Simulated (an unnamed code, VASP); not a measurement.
**SiC in VASP and in the unnamed code**

POSCAR

```
SiC
1.0
    4.3562899640      0.0000000000      0.0000000000
    0.0000000000     -4.3562899640      0.0000000000
    0.0000000000      0.0000000000     -4.3562899640
Si C
4 4
Direct
   -0.0212052099     -0.0212052099     -0.0212052099
    0.5000000000      0.5000000000      0.0000000000
    0.5000000000      0.0000000000      0.5000000000
    0.0000000000      0.5000000000      0.5000000000
    0.7500000000      0.7500000000      0.7500000000
    0.2500000000      0.2500000000      0.7500000000
    0.2500000000      0.7500000000      0.2500000000
    0.7500000000      0.2500000000      0.2500000000
```

The input INCAR.step1:

```
SYSTEM = SiC
  PREC = Accurate
  ENCUT = 520
  ISMEAR = 0
  SIGMA = 0.05
  LREAL = .FALSE.
  LASPH = .TRUE.
  NELM = 100
  NBANDS = 26
  GGA = PE
  ALGO = Normal
  EDIFF = 1E-4
  LWAVE = .TRUE.
  LCHARG = .FALSE.
```

Contents of INCAR.step2:

```
SYSTEM = SiC
  PREC = Accurate
  ENCUT = 520
  EDIFF = 1E-6
  ISMEAR = 0
  SIGMA = 0.05
  LREAL = .FALSE.
  LASPH = .TRUE.
  NELM = 100
  ALGO = Normal
  ISIF = 2
  LWAVE = .FALSE.
  LCHARG = .TRUE.
  METAGGA = R2SCAN
  LMIXTAU = .TRUE.
  LELF = .TRUE.
  LVHAR = .TRUE.
  NBANDS = 26
  ISTART = 1
```

KPOINTS

```
regular mesh
0
G
  6 6 6
  0 0 0
```

Input for the unnamed code:

```yaml
crystal:
  lattice:
    - [4.356289964, 0.0, 0.0]
    - [0.0, -4.356289964, 0.0]
    - [0.0, 0.0, -4.356289964]
  atoms:
    - { symbol: Si, position: [-0.0212052099, -0.0212052099, -0.0212052099] }
    - { symbol: Si, position: [0.5, 0.5, 0.0] }
    - { symbol: Si, position: [0.5, 0.0, 0.5] }
    - { symbol: Si, position: [0.0, 0.5, 0.5] }
    - { symbol: C, position: [0.75, 0.75, 0.75] }
    - { symbol: C, position: [0.25, 0.25, 0.75] }
    - { symbol: C, position: [0.25, 0.75, 0.25] }
    - { symbol: C, position: [0.75, 0.25, 0.25] }
basis:
  ecutwfc: 500
kpoints:
  mp_grid: { grid: [6, 6, 6] }
hamiltonian:
  xc: r2scan
scf:
  occupations: { method: gaussian, width: 0.05 }
output:
  forces: true
  stress: true
  eigenvalues: true
```

Alike in both runs: task single point; functional r2SCAN; k mesh 6 × 6 × 6; occupations gaussian, width 0.05 eV; no spin polarisation.

|  | VASP | unnamed code |
| --- | --- | --- |
| version | VASP 6.6.1 | unnamed code |
| potentials or method | VASP PAW PBE potentials, release 64 (Si, C) | scalar-relativistic, plane waves, PAW |
| plane-wave cutoff (eV) | 520 | 500 |
| valence electrons in the cell | 32 | 32 |

VASP gave:

| Property | Result |
| --- | --- |
| gap on the k mesh at the Fermi level (eV) | 1.36 |
| least direct gap on the mesh (eV) | 1.36 |
| pressure (GPa) | 0.9 |
| traceless stress, the component that is largest in VASP (GPa) | -2.23 |
| rms of the force components (eV/Å) | 1.263 |

Question: Which values does the unnamed code return?

Answer: gap on the k mesh at the Fermi level (eV): 1.35; least direct gap on the mesh (eV): 1.35; pressure (GPa): 1.1; traceless stress, the component that is largest in VASP (GPa): -2.25; rms of the force components (eV/Å): 1.269.

VASP's potentials were made for PBE, not for r2SCAN. Atom by atom the forces differ by 0.005 eV/Å (rms over components). The functional is the same, so the differences come from potentials, cutoffs and numerics.

How long it took:

- unnamed code: 17 s of wall time on 1 thread of an Intel Xeon Platinum 8259CL (Skylake/Cascade Lake), started by `dft run input.yaml --threads 1 --pin off --max-ram 2560MiB --backend cpu --events-out ev --progress --plain --runs-dir out`.

Each run was timed once on a shared host, so it is rough. A run may also have computed things that aren't shown. The unnamed code was a development build.
